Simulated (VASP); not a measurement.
A run of VASP 6.6.1 is set up as follows.

Contents of INCAR:

```
PREC = Accurate
ENCUT = 520
EDIFF = 1E-7
ISMEAR = 0
SIGMA = 0.15
LREAL = False
LASPH = True
NELM = 100
ALGO = Fast
ISIF = 2
LWAVE = False
LCHARG = False
GGA = PS
NBANDS = 12
```

File KPOINTS:

```
Automatic mesh
0
Gamma
  20 20 20
```

Contents of POSCAR:

```
Ta
1.0
   -1.5800322441      1.6402286350      1.4762057715
    1.5800322441     -1.6402286350      1.4762057715
    1.5800322441      1.6402286350     -1.4762057715
Ta
1
Direct
    0.0000000000      0.0000000000      0.0000000000
```

Potentials or basis: VASP PAW PBE potentials, release 64 (Ta_pv).

Command:

```bash
$ cat potpaw_PBE.64/Ta_pv/POTCAR > POTCAR
$ mpirun -np 1 vasp_std > vasp.out
```

**Question.** Estimate the pressure.

**Answer.** 40.1 GPa.

**Question.** What does it give for the band gap on the k mesh?

**Answer.** Zero (an odd number of electrons rules out a gap without spin polarisation).

Stress tensor (GPa, compression positive):
```
39.82  0.00  0.00
 0.00 32.90  0.00
 0.00  0.00 47.61
```

Caveat: the cell differs from its parent crystal (normal strain along x -0.0367, normal strain along z -0.1000); the stress differs along the axes, from 33 to 48 GPa; the PAW data sets were made with another functional, which shifts forces and pressure a little; spin-orbit coupling is left out, which moves the levels of the heavy elements.

Cost: the PBEsol single point behind this needed 2.4 min of wall time on one MPI rank of Intel Xeon Platinum 8559C (Emerald Rapids). The host was shared, so the time is rough.
